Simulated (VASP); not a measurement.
Mg3Sb2, 5 atoms in the cell. The typed cell holds 5 atoms: a = 4.505 Å, b = 4.645 Å, c = 7.079 Å, α = 90.18°, β = 88.97°, γ = 119.74°. 

```yaml
Program: VASP 6.6.1
Task: single point
Functional: PBE
Potentials_or_basis: VASP PAW PBE potentials, release 64 (Mg, Sb)
Cutoff: 520 eV
k_mesh: 5 × 5 × 3, shifted
Occupations: fermi-dirac, width 0.1 eV
Spin: no spin polarisation
Dipole_correction: no
k_mesh_for_the_DOS: 8 × 8 × 5
Occupations_for_the_DOS: tetrahedron
Further_INCAR_settings: ALGO = Normal; EDIFF = 1e-06
```

Potentials or basis: VASP PAW PBE potentials, release 64 (Mg, Sb).

Command:

```console
$ cat potpaw_PBE.64/Mg/POTCAR potpaw_PBE.64/Sb/POTCAR > POTCAR
$ cp INCAR.step1 INCAR
$ cp KPOINTS.step1 KPOINTS
$ mpirun -np 1 vasp_std > vasp.out
$ cp INCAR.step2 INCAR
$ cp KPOINTS.step2 KPOINTS
$ mpirun -np 1 vasp_std > vasp.out
```

Hardware: 1 thread of Intel Xeon 8259CL, on a shared host.

**Question.** Estimate the wall time of this run.

**Answer.** It took 4.4 min on 1 thread of Intel Xeon 8259CL, with other jobs on the host, peak memory 0.44 GiB. Counts: k points 162.
